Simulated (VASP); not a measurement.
# PtS2 in VASP: single point with PBE+D3(BJ)

Aim: the single point of PtS2 with PBE+D3(BJ).

All numbers are computed with VASP 6.6.1; they aren't measurements. Logs are shortened: lines on timing, memory, paths and dates and some standing lists are left out, and cuts for length are marked.

**1. The cell of the first run**

The cell holds a slab with vacuum, 3 atoms: a = 3.580 Å, b = 3.580 Å, c = 23.540 Å, α = 90.00°, β = 90.00°, γ = 120.00°.

**2. Single point, PBE+D3(BJ)**

Input file INCAR:

```
SYSTEM = PtS2
PREC = Accurate
ENCUT = 400
EDIFF = 1E-6
ISMEAR = 0
SIGMA = 0.04
LREAL = .FALSE.
LASPH = .TRUE.
NELM = 120
ALGO = Normal
ISIF = 2
LWAVE = .FALSE.
LCHARG = .FALSE.
LDIPOL = .TRUE.
IDIPOL = 3
DIPOL = 0.5 0.5 0.622
GGA = PE
IVDW = 12
NBANDS = 18
GGA_COMPAT = .FALSE.
NELMDL = -8
```

Input file KPOINTS:

```
Automatic mesh
0
G
  12 12 1
  0 0 0
```

Input file POSCAR:

```
PtS2
1.0
    3.5796551128      0.0000000000      0.0000000000
   -1.7898275564      3.1000722645      0.0000000000
    0.0000000000      0.0000000000     23.5400000000
S Pt
2 1
Direct
    0.0000000000      0.0000000000      0.5704894426
    0.6666666667      0.3333333333      0.6738281698
    0.3333333333      0.6666666667      0.6218962462
```

Potentials or basis: VASP PAW PBE potentials, release 64 (S, Pt).

The run is started by

```console
$ cat potpaw_PBE.64/S/POTCAR potpaw_PBE.64/Pt/POTCAR > POTCAR
$ mpirun -np 1 vasp_std > vasp.out
```

OUTCAR:

```text
SYSTEM = PtS2
   PREC = Accurate
   ENCUT = 400
   EDIFF = 1E-6
   ISMEAR = 0
   LREAL = .FALSE.
   LASPH = .TRUE.
   NELM = 120
   ISIF = 2
   GGA = PE
   IVDW = 12
   NELMDL = -8
 IVDW          = 12

 ion  position               nearest neighbor table
   1  0.000  0.000  0.570-   3 2.39   3 2.39   3 2.39
   2  0.667  0.333  0.674-   3 2.40   3 2.40   3 2.40
   3  0.333  0.667  0.622-   1 2.39   1 2.39   1 2.39   2 2.40   2 2.40   2 2.40

  LATTYP: Found a hexagonal cell.
 ALAT       =     3.5796551128
 C/A-ratio  =     6.5760525129

  Lattice vectors:

 A1 = (   3.5796551128,   0.0000000000,   0.0000000000)
 A2 = (  -1.7898275564,   3.1000722645,   0.0000000000)
 A3 = (   0.0000000000,   0.0000000000,  23.5400000000)

Analysis of symmetry for initial positions (statically):
=====================================================================
 Subroutine PRICEL returns:
 Original cell was already a primitive cell.

 Routine SETGRP: Setting up the symmetry group for a
 hexagonal supercell.

 Subroutine GETGRP returns: Found  6 space group operations
 (whereof  6 operations were pure point group operations)
 out of a pool of 24 trial point group operations.

The static configuration has the point symmetry C_3v.

Analysis of symmetry for dynamics (positions and initial velocities):
=====================================================================
 Subroutine PRICEL returns:
 Original cell was already a primitive cell.

 Routine SETGRP: Setting up the symmetry group for a
 hexagonal supercell.

 Subroutine GETGRP returns: Found  6 space group operations
 (whereof  6 operations were pure point group operations)
 out of a pool of 24 trial point group operations.

The dynamic configuration has the point symmetry C_3v.

 Subroutine INISYM returns: Found  6 space group operations
 (whereof  6 operations are pure point group operations),
 and found     1 'primitive' translations

----------------------------------------------------------------------------------------

                                     Primitive cell

  volume of cell :     261.2278

  direct lattice vectors                    reciprocal lattice vectors
     3.579655113  0.000000000  0.000000000     0.279356521  0.161286563  0.000000000
    -1.789827556  3.100072265  0.000000000     0.000000000  0.322573126  0.000000000
     0.000000000  0.000000000 23.540000000     0.000000000  0.000000000  0.042480884

  length of vectors
     3.579655113  3.579655113 23.540000000     0.322573126  0.322573126  0.042480884

  position of ions in fractional coordinates (direct lattice)
     0.000000000  0.000000000  0.570489443
     0.666666667  0.333333333  0.673828170
     0.333333333  0.666666667  0.621896246

  ion indices of the primitive-cell ions
   primitive index   ion index
                 1           1
                 2           2
                 3           3

----------------------------------------------------------------------------------------

 KPOINTS: Automatic mesh

Automatic generation of k-mesh.
 Grid dimensions read from file:
 generate k-points for:   12   12    1

 Generating k-lattice:

  Cartesian coordinates                     Fractional coordinates (reciprocal lattice)
     0.023279710  0.013440547  0.000000000     0.083333333  0.000000000  0.000000000
     0.000000000  0.026881094  0.000000000     0.000000000  0.083333333  0.000000000
     0.000000000  0.000000000  0.042480884     0.000000000  0.000000000  1.000000000

  Length of vectors
     0.026881094  0.026881094  0.042480884

  Shift w.r.t. Gamma in fractional coordinates (k-lattice)
     0.000000000  0.000000000  0.000000000

 Subroutine IBZKPT returns following result:
 ===========================================

 Found     19 irreducible k-points:

 Following reciprocal coordinates:
            Coordinates               Weight
  0.000000  0.000000  0.000000      1.000000
  0.083333  0.000000  0.000000      6.000000
  0.166667  0.000000  0.000000      6.000000
  0.250000  0.000000  0.000000      6.000000
  0.333333  0.000000  0.000000      6.000000
  0.416667  0.000000  0.000000      6.000000
[... 11 lines left out ...]
  0.333333  0.250000  0.000000     12.000000
  0.333333  0.333333  0.000000      2.000000
   k-points           NKPTS =     19   k-points in BZ     NKDIM =     19   number of bands    NBANDS=     18
   number of dos      NEDOS =    301   number of ions     NIONS =      3
   total plane-waves  NPLWV =  92160
   dimension x,y,z NGX =    24 NGY =   24 NGZ =  160
   dimension x,y,z NGXF=    48 NGYF=   48 NGZF=  320
   ions per type =               2   1
   NGX,Y,Z   is equivalent  to a cutoff of  11.15, 11.15, 11.30 a.u.
   NGXF,Y,Z  is equivalent  to a cutoff of  22.29, 22.29, 22.60 a.u.
 SYSTEM =  PtS2
   PREC   = accura    normal or accurate (medium, high low for compatibility)
   ISTART =      0    job   : 0-new  1-cont  2-samecut
   ICHARG =      2    charge: 1-file 2-atom 10-const
   ISPIN  =      1    spin polarized calculation?
   LNONCOLLINEAR =      F non collinear calculations
   LSORBIT =      F    spin-orbit coupling
   LASPH  =      T    aspherical Exc in radial PAW
   ENCUT  =  400.0 eV  29.40 Ry    5.42 a.u.   5.84  5.84 38.39*2*pi/ulx,y,z
   NELM   =    120;   NELMIN=  2; NELMDL= -8     # of ELM steps
   EDIFF  = 0.1E-05   stopping-criterion for ELM
   LREAL  =      F    real-space projection
[... 7 lines left out ...]
   TEBEG  =    0.0;   TEEND  =   0.0 temperature during run
   PSTRESS=    0.0 pullay stress
   NELECT =      22.0000    total number of electrons
   NUPDOWN=      -1.0000    fix difference up-down
   EMIN   =  10.00;   EMAX   =-10.00  energy-range for DOS
   EFERMI =   0.00;   METHOD = LEGACY
   ISMEAR =     0;   SIGMA  =   0.04  broadening in eV -4-tet -1-fermi 0-gaus
   EFERMI_NEDOS =   21; number of points for ismear=-14 and -15
   IALGO  =     38    algorithm
   IMIX   =      4    mixing-type and parameters
     AMIX     =   0.40;   BMIX     =  1.00
     AMIX_MAG =   1.60;   BMIX_MAG =  1.00
  volume/ion in A,a.u.               =      87.08       587.62
  Fermi-wavevector in a.u.,A,eV,Ry     =   0.717589  1.356047  7.006106  0.514934
  Thomas-Fermi vector in A             =   1.806308
   LORBIT       =      0    0 simple, 1 ext, 2 COOP (PROOUT), +10 PAW based schemes
   GGA     = PE    functional components
   LHFCALC =     F    Hartree Fock is set to
   AEXX    =    0.0000 exact exchange contribution
   IVDW    =    12    specifies the selected vdW correction
   LEPSILON=     F    determine dielectric tensor
   LRPA    =     F    only Hartree local field effects (RPA)
 non-spin polarized calculation
 Gauss-broadening in eV      SIGMA  =   0.04
  energy-cutoff  :      400.00
  volume of cell :      261.23
 maximum number of plane-waves:      4774
 NGX is ok and might be reduce to    24
   NGX = 11   NGY = 11   NGZ = 77

 dipolmoment           0.000000      0.000000      0.000950 electrons x Angstroem

 number of electron      22.0000000 magnetization

 dipolmoment           0.000000      0.000000     -0.000024 electrons x Angstroem

 Free energy of the ion-electron system (eV)
  ---------------------------------------------------
  ext. energy  EPLUGINS =         0.00000000
  ---------------------------------------------------
  free energy    TOTEN  =       -15.45680333 eV

  energy without entropy =      -15.45680333  energy(sigma->0) =      -15.45680333

 E-fermi :  -3.5365     XC(G=0):  -2.7797

 val. band max:       -3.7709494903   @ k =   0.1667   0.1667   0.0000
 cond. band min:      -2.0070852008   @ k =   0.2500   0.0000   0.0000
 fundamental gap:      1.7638642895
 Fermi energy:        -3.5364552177

 k-point     1 :       0.0000    0.0000    0.0000
  band No.  band energies     occupation
      1     -17.7798      2.00000
      2     -15.5227      2.00000
      3      -9.3492      2.00000
      4      -9.3492      2.00000
      5      -8.9241      2.00000
      6      -6.6359      2.00000
[... 10 lines left out ...]
     17       2.5197      0.00000
     18       3.3471      0.00000

 k-point     2 :       0.0833    0.0000    0.0000
  band No.  band energies     occupation
      1     -17.6947      2.00000
      2     -15.5453      2.00000
      3      -9.3342      2.00000
      4      -9.2943      2.00000
      5      -8.8479      2.00000
      6      -6.7676      2.00000
[... 10 lines left out ...]
     17       2.7935      0.00000
     18       3.4534      0.00000

 k-point     3 :       0.1667    0.0000    0.0000
  band No.  band energies     occupation
      1     -17.4498      2.00000
      2     -15.6074      2.00000
      3      -9.2758      2.00000
      4      -9.1461      2.00000
      5      -8.6347      2.00000
      6      -7.1986      2.00000
[... 10 lines left out ...]
     17       3.1031      0.00000
     18       3.6649      0.00000

 k-point     4 :       0.2500    0.0000    0.0000
  band No.  band energies     occupation
      1     -17.0799      2.00000
      2     -15.6920      2.00000
      3      -9.1853      2.00000
      4      -8.9582      2.00000
      5      -8.4068      2.00000
      6      -7.7583      2.00000
[... 270 lines left out ...]
      4      -8.8515      2.00000
      5      -8.3558      2.00000
      6      -7.4761      2.00000
[... 10 lines left out ...]
     17       5.4753      0.00000
     18       5.6955      0.00000

 k-point    18 :       0.3333    0.2500    0.0000
  band No.  band energies     occupation
      1     -15.9669      2.00000
      2     -15.8744      2.00000
      3      -9.4422      2.00000
      4      -8.8785      2.00000
      5      -8.4378      2.00000
      6      -7.2925      2.00000
[... 10 lines left out ...]
     17       5.5357      0.00000
     18       5.9896      0.00000

 k-point    19 :       0.3333    0.3333    0.0000
  band No.  band energies     occupation
      1     -15.9030      2.00000
      2     -15.8720      2.00000
      3      -9.1403      2.00000
      4      -8.9009      2.00000
      5      -8.8854      2.00000
      6      -7.2130      2.00000
[... 10 lines left out ...]
     17       5.6013      0.00000
     18       5.6201      0.00000

------------------------ aborting loop because EDIFF is reached ----------------------------------------

 vacuum level on the upper side and lower side of the slab       (xc-potential included)        -0.285        -0.283

 Edisp (eV)   -0.81295

 E8    (eV) :    -0.3501

  FORCE on cell =-STRESS in cart. coord.  units (eV):
  Direction    XX          YY          ZZ          XY          YZ          ZX
  --------------------------------------------------------------------------------------
  -------------------------------------------------------------------------------------
  Total      -0.87023    -0.87023     0.03057     0.00000     0.00000    -0.00000
  in kB      -5.33733    -5.33733     0.18752     0.00000     0.00000    -0.00000
  external pressure =       -3.50 kB  Pullay stress =        0.00 kB

 VOLUME and BASIS-vectors are now :
 -----------------------------------------------------------------------------
  energy-cutoff  :      400.00
  volume of cell :      261.23
      direct lattice vectors                 reciprocal lattice vectors
     3.579655113  0.000000000  0.000000000     0.279356521  0.161286563  0.000000000
    -1.789827556  3.100072265  0.000000000     0.000000000  0.322573126  0.000000000
     0.000000000  0.000000000 23.540000000     0.000000000  0.000000000  0.042480884

 POSITION                                       TOTAL-FORCE (eV/Angst)
 -----------------------------------------------------------------------------------
      0.00000      0.00000     13.42932        -0.000000      0.000000     -0.071063
      1.78983      1.03336     15.86192         0.000000      0.000000     -0.041498
     -0.00000      2.06671     14.63944         0.000000     -0.000000      0.112561
 -----------------------------------------------------------------------------------
    total drift:                               -0.000000     -0.000000     -0.000248

  FREE ENERGIE OF THE ION-ELECTRON SYSTEM (eV)
  ---------------------------------------------------
  free  energy   TOTEN  =       -16.2697553437 eV

  energy  without entropy=      -16.2697553437  energy(sigma->0) =      -16.26975534

 vacuum level on the upper side and lower side of the slab         2.282         2.284
```

Wall time 2 min (1 thread of Intel Xeon (Emerald Rapids), shared host); peak memory 0.3 GiB.

Results:

- Free energy: -16.2698 eV
- Largest force: 0.113 eV/Å
- Band gap on the k mesh: 1.76 eV (least direct gap 1.90 eV)
- Dispersion energy per atom: -0.271 eV

Forces in eV/Å, atoms in the order of the input:
```
S    0.000  0.000 -0.071
S    0.000  0.000 -0.041
Pt   0.000  0.000  0.113
```

Caveat: spin-orbit coupling is left out, which moves the levels of the heavy elements.
